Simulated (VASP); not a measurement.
**FePt: single point with LDA**

The system is FePt.

```
Fe Pt
1.0
     2.72879    0.00000    0.00000
     0.00000    2.72879    0.00000
     0.00000    0.00000    3.76651
Fe Pt
1 1
Cartesian
  0.0000 0.0000 0.0000
  1.3644 1.3644 1.8833
```

```
Program                : VASP 6.6.1
Task                   : single point
Functional             : LDA
Potentials or basis    : VASP PAW LDA potentials, release 64 (Fe, Pt)
Cutoff                 : 520 eV
k mesh                 : 16 × 16 × 12
Occupations            : gaussian, width 0.1 eV
Spin                   : collinear spin, ferromagnetic start
Starting moments       : [3.28, 0.42] μB
Dipole correction      : no
Further INCAR settings : ALGO = Fast; EDIFF = 1e-06; NBANDS = 20
```

The pressure is -16.0 GPa, the net moment is 3.18 μB per cell and the site moments are Fe +2.80; Pt +0.33 μB. The valence electrons inside the program's atomic spheres are Fe 6.98; Pt 9.38.

Stress tensor (GPa, compression positive):
```
-16.33   0.00   0.00
  0.00 -16.33   0.00
  0.00   0.00 -15.31
```

Levels at points of the mesh, in eV from the Fermi level:
Spin up:
```csv
k point,band 9,band 10,band 11,band 12,band 13,band 14
"(0.00, 0.00, 0.00)",-0.41,-0.25,-0.25,2.14,9.48,11.69
"(0.50, 0.00, 0.00)",-1.87,-1.54,0.36,2.08,10.31,10.38
"(0.50, 0.50, 0.00)",-0.33,0.61,1.69,1.69,7.62,10.00
"(0.00, 0.00, 0.50)",-2.04,-2.04,-1.52,-0.75,15.54,15.70
"(0.50, 0.00, 0.50)",-0.52,-0.43,-0.38,-0.29,4.69,6.72
"(0.50, 0.50, 0.50)",-0.81,0.62,6.83,6.83,7.71,8.38
```
Spin down:
```csv
k point,band 6,band 7,band 8,band 9,band 10,band 11
"(0.00, 0.00, 0.00)",-0.78,-0.72,0.41,1.48,1.60,1.60
"(0.50, 0.00, 0.00)",-1.32,-1.18,-0.92,0.36,0.66,2.35
"(0.50, 0.50, 0.00)",1.11,1.47,1.66,1.66,1.74,1.96
"(0.00, 0.00, 0.50)",-1.83,-1.33,-0.53,0.00,0.42,0.42
"(0.50, 0.00, 0.50)",-0.50,-0.24,-0.24,0.87,1.41,1.44
"(0.50, 0.50, 0.50)",-1.32,-1.32,0.60,0.90,1.74,7.56
```

It took 4.2 min on 1 thread of Intel(R) Xeon(R) Platinum 8259CL CPU @ 2.50GHz (Skylake/Cascade Lake), with other jobs on the host, peak memory 0.36 GiB.

Caveat: the cell stands under tension; spin-orbit coupling is left out, which moves the levels of the heavy elements.
